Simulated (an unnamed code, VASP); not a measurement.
**TaN: VASP beside the unnamed code**

```
Ta N
1.0
     5.28669    0.00000    0.00000
    -2.64335    4.57841    0.00000
     0.00000    0.00000    2.96503
Ta N
3 3
Direct
  0.00000 0.00000 0.00000
  0.33333 0.66667 0.50000
  0.66667 0.33333 0.50000
  0.50000 0.00000 0.00000
  0.50000 0.50000 0.00000
  0.00000 0.50000 0.00000
```

Change from the starting cell: volume scaled by 1.06.

Alike in both runs: task single point; functional PBE; k mesh 5 × 5 × 8; occupations fermi-dirac, width 0.03 eV; no spin polarisation.

```csv
,VASP,unnamed code
version,VASP 6.6.1,unnamed code
potentials or method,"VASP PAW PBE potentials, release 64 (Ta_pv, N), cutoff 520 eV","all-electron LAPW, scalar-relativistic"
```

The unnamed code gave:

| Item | Value |
| --- | --- |
| pressure (GPa) | -7.2 |
| traceless stress, the component that is largest in VASP (GPa) | -3.54 |

Q: Which values does VASP return?

A: Pressure (GPa): -6.8; traceless stress, the component that is largest in VASP (GPa): -3.41.

The unnamed code ran all-electron here, and VASP with PAW potentials.

Neither program's run includes spin-orbit coupling.

Cost of the runs:

|  | VASP | unnamed code |
| --- | --- | --- |
| wall time | not given | 96 s |
| run on | 1 core | 2 threads |
| processor | Intel Xeon Platinum 8259CL (Skylake/Cascade Lake) | Arm Neoverse V2 |
| launch command | `mpirun -np 1 vasp_std > vasp.out` | `dft run input.yaml --threads 2 --pin off --max-ram 6144MiB --backend cpu --events-out ev --progress --plain --runs-dir out` |

Each run was timed once on a host shared with other jobs, which can slow it. A run may also have computed things that aren't shown. The unnamed code was a development build. These times show the scale of the cost.
